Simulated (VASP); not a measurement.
A run of VASP 6.6.1:

The input POSCAR:

```
BAs
1.0
    0.0312616785      2.3846202145      2.3846202145
    2.3846202145      0.0312616785      2.3846202145
    2.3846202145      2.3846202145      0.0312616785
B As
1 1
Direct
    0.0005681580      0.0005681580      0.0005681580
    0.2494318420      0.2494318420      0.2494318420
```

The input INCAR.step1:

```
SYSTEM = BAs
PREC = Accurate
ENCUT = 420
EDIFF = 1E-5
ISMEAR = 0
SIGMA = 0.01
LREAL = .FALSE.
LASPH = .TRUE.
NELM = 120
ALGO = Normal
ISIF = 2
LWAVE = .TRUE.
GGA = PE
NBANDS = 11
GGA_COMPAT = .FALSE.
```

The input INCAR.step2:

```
SYSTEM = BAs
PREC = Accurate
ENCUT = 420
EDIFF = 1E-6
ISMEAR = 0
SIGMA = 0.01
LREAL = .FALSE.
LASPH = .TRUE.
NELM = 120
ALGO = Normal
ISIF = 2
LWAVE = .FALSE.
LCHARG = .TRUE.
GGA = PE
LHFCALC = .TRUE.
HFSCREEN = 0.2079
PRECFOCK = Normal
LELF = .TRUE.
LVHAR = .TRUE.
ISTART = 1
NBANDS = 11
GGA_COMPAT = .FALSE.
```

The input KPOINTS:

```
Automatic mesh
0
G
  6 6 6
  0 0 0
```

Potentials or basis: VASP PAW PBE potentials, release 64 (B, As).

The run is started by

```bash
$ cat potpaw_PBE.64/B/POTCAR potpaw_PBE.64/As/POTCAR > POTCAR
$ cp INCAR.step1 INCAR
$ mpirun -np 1 vasp_std > vasp.out
$ cp INCAR.step2 INCAR
$ mpirun -np 1 vasp_std > vasp.out
```

Hardware: 1 thread of Intel(R) Xeon(R) Platinum 8488C (Sapphire Rapids) (shared host).

Task: How long does it take, and how much memory?

Result: Run time: 10 min on 1 thread of Intel(R) Xeon(R) Platinum 8488C (Sapphire Rapids), with other jobs on the host, peak memory 0.25 GiB. Counts: k points 32.
